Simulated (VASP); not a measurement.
Set up this calculation in VASP 6.6.1, as the native input.

| Quantity | Value |
| --- | --- |
| Task | relaxation of cell and atoms |
| Functional | PBE |
| Potentials or basis | VASP PAW PBE potentials, release 64 (Er_3, Al, F), 4f in core |
| Cutoff | 600 eV |
| k mesh | 6 × 6 × 4 |
| Occupations | gaussian, width 0.1 eV |
| Spin | no spin polarisation |
| Dipole correction | no |
| Further INCAR settings | ALGO = Normal; EDIFF = 1e-07; IBRION = 2; EDIFFG = -0.04; NSW = 90; ISIF = 3 |

The structure of ErAlF2 lies in POSCAR:

```
ErAlF2
1.0
    3.6993878600      0.0000000000      0.0000000000
    0.0000000000      3.6993878600      0.0000000000
    0.0000000000      0.0000000000      5.5865363200
Er Al F
1 1 2
Direct
    0.0000000000      0.0000000000      0.0000000000
    0.5000000000      0.5000000000      0.5000000000
    0.0000000000      0.0000000000      0.3817508600
    0.0000000000      0.0000000000      0.6182491400
```

The cell was generated, and may not be a known phase.

The input as run:

INCAR

```
PREC = Accurate
ENCUT = 600
EDIFF = 1E-7
ISMEAR = 0
SIGMA = 0.1
LREAL = False
LASPH = True
NELM = 200
ALGO = Normal
ISIF = 3
LWAVE = False
LCHARG = False
GGA = PE
IBRION = 2
NSW = 90
EDIFFG = -0.04
GGA_COMPAT = False
NELMIN = 4
LMAXMIX = 6
```

KPOINTS

```
Automatic mesh
0
Gamma
  6 6 4
```

Potentials or basis: VASP PAW PBE potentials, release 64 (Er_3, Al, F), 4f in core.

The run is started by

```bash
$ cat potpaw_PBE.64/Er_3/POTCAR potpaw_PBE.64/Al/POTCAR potpaw_PBE.64/F/POTCAR > POTCAR
$ mpirun -np 1 vasp_std > vasp.out
```

It gave:

```yaml
Relaxed_volume: 21.27 Å³/atom
Relaxed_cell: a = 3.511 Å, b = 3.511 Å, c = 6.900 Å, α = 90.00°, β = 90.00°, γ = 90.00°
Space_group_after_relaxing_to_0.1_Å: P4/mmm (No. 123)
Pressure_after_relaxing: 0.0 GPa
Largest_force_after_relaxing: 0.033 eV/Å
Band_gap_on_the_k_mesh: zero (bands 13 and 14 overlap by 0.02 eV)
```

Caveat: a cell axis changed by over 15 % at a fixed basis, so the end point is rough; spin-orbit coupling is left out, which moves the levels of the heavy elements; the 4f electrons are frozen in the core, so they carry no moment and show no levels; the run has no spin polarisation.

Run time: 7.1 min on 1 thread of Intel(R) Xeon(R) 6975P-C (Granite Rapids) (shared host), peak memory 0.23 GiB.
